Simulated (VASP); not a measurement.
**ThH: single point with PBEsol**

The system is ThH.

```
Th H
1.0
     0.00000    2.73140    2.73140
     2.73140    0.00000    2.73140
     2.73140    2.73140    0.00000
Th H
1 1
Cartesian
  2.7314 2.7314 2.7314
  0.0000 0.0000 0.0000
```

```
Program                : VASP 6.6.1
Task                   : single point
Functional             : PBEsol
Potentials or basis    : VASP PAW PBE potentials, release 64 (Th, H)
Cutoff                 : 500 eV
k mesh                 : 6 × 6 × 6
Occupations            : gaussian, width 0.05 eV
Spin                   : no spin polarisation
Dipole correction      : no
Further INCAR settings : ALGO = Normal; EDIFF = 1e-06; NBANDS = 14
```

The pressure is -12.2 GPa and the band gap on the k mesh is zero (an odd number of electrons rules out a gap without spin polarisation).

Levels at points of the mesh, in eV from the Fermi level:
| k point | band 3 | band 4 | band 5 | band 6 | band 7 | band 8 | band 9 | band 10 |
| --- | --- | --- | --- | --- | --- | --- | --- | --- |
| (0.00, 0.00, 0.00) | -17.38 | -17.38 | -6.97 | 0.65 | 0.81 | 0.81 | 0.81 | 1.25 |
| (0.50, 0.00, 0.00) | -17.54 | -17.54 | -3.59 | -2.97 | 0.31 | 0.31 | 1.06 | 1.46 |
| (0.50, 0.50, 0.00) | -17.82 | -17.82 | -5.92 | -1.99 | 1.45 | 1.47 | 1.47 | 1.61 |

It took 9.4 s on 1 thread of AMD EPYC 7R13 Processor (Zen 3), with other jobs on the host, peak memory 0.14 GiB.

Caveat: the cell stands under tension; the PAW data sets were made with another functional, which shifts forces and pressure a little; spin-orbit coupling is left out, which moves the levels of the heavy elements; an odd number of electrons without spin polarisation forces a metal; a magnetic or distorted state may lie lower.
